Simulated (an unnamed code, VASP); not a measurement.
Mg in VASP and in the unnamed code

The input INCAR:

```
PREC = Accurate ; ENCUT = 520
EDIFF = 1E-6 ; ISMEAR = -1
SIGMA = 0.1 ; LREAL = F
LASPH = T ; NELM = 100
ALGO = Normal ; ISIF = 2
LWAVE = F ; LCHARG = T
GGA = CA ; LELF = T
LVHAR = T ; NBANDS = 7
```

File KPOINTS:

```
Automatic mesh
0
Gamma
  12 12 12
```

The input POSCAR:

```
Mg
1.0
    3.0720039846      0.0000000000      0.0000000000
    0.0000000000      3.0720039846      0.0000000000
    0.0000000000      0.0000000000      3.0720039846
Mg
1
Direct
    0.0000000000      0.0000000000      0.0000000000
```

Input for the unnamed code:

```yaml
crystal:
  lattice:
    - [3.0720039846, 0.0, 0.0]
    - [0.0, 3.0720039846, 0.0]
    - [0.0, 0.0, 3.0720039846]
  atoms:
    - { symbol: Mg, position: [0.0, 0.0, 0.0] }
hamiltonian:
  xc: lda
  pseudopotentials:
    kind: paw
    paw:
      Mg: "pseudopotentials/Mg.paw"
basis:
  ecutwfc: 420
  fft_grid_basis: typed
kpoints:
  mp_grid: { grid: [12, 12, 12], shift: [0, 0, 0] }
magnetization:
  spin_polarized: false
scf:
  occupations: { method: fermi_dirac, width: 0.1 }
  lower_state_search: "off"
output:
  stress: true
```

Alike in both runs: task single point; functional LDA; k mesh 12 × 12 × 12; occupations fermi-dirac, width 0.1 eV; no spin polarisation.

|  | VASP | unnamed code |
| --- | --- | --- |
| version | VASP 6.6.1 | unnamed code |
| potentials or method | VASP PAW LDA potentials, release 64 (Mg), cutoff 520 eV | plane waves (420 eV) with PAW, scalar-relativistic |
| valence electrons in the cell | 2 | 10 |

|  | VASP | unnamed code | unnamed code less VASP |
| --- | --- | --- | --- |
| pressure (GPa) | -2.4 | -2.2 | +0.20 |

LDA's correlation is that of Perdew and Zunger in VASP and of Perdew and Wang (1992) in the unnamed code. VASP's potentials hold 2 valence electrons a cell and the unnamed code's 10, so a difference there can come from the potentials and not from the codes.
